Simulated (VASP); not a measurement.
A run of VASP 6.6.1 is set up as follows.

Contents of INCAR:

```
PREC = Accurate
ENCUT = 500
EDIFF = 1E-6
ISMEAR = 0
SIGMA = 0.05
LREAL = False
LASPH = True
NELM = 200
ALGO = Normal
ISIF = 2
LWAVE = False
LCHARG = False
GGA = PE
NBANDS = 15
GGA_COMPAT = False
LMAXMIX = 6
```

File KPOINTS:

```
regular mesh
0
Gamma
  6 6 6
```

POSCAR

```
AcP
1.0
    3.8473749185      0.0000000000      0.0000000000
    0.0000000000      3.8473749185      0.0000000000
    0.0000000000      0.0000000000      3.8473749185
Ac P
1 1
Direct
    0.0000000000      0.0000000000      0.0000000000
    0.5000000000      0.5000000000      0.5000000000
```

Potentials or basis: VASP PAW PBE potentials, release 64 (Ac, P).

Command:

```bash
$ cat potpaw_PBE.64/Ac/POTCAR potpaw_PBE.64/P/POTCAR > POTCAR
$ mpirun -np 1 vasp_std > vasp.out
```

Estimate the pressure.

-3.7 GPa.

Estimate the band gap on the k mesh.

zero (bands 8 and 9 overlap by 0.24 eV).

Caveat: the cell stands under tension; spin-orbit coupling is left out, which moves the levels of the heavy elements.

Time and hardware: the PBE single point behind this (2 atoms in its input) took 22 s (wall time) on one MPI rank of Intel Xeon 8259CL. The host was shared with other jobs.
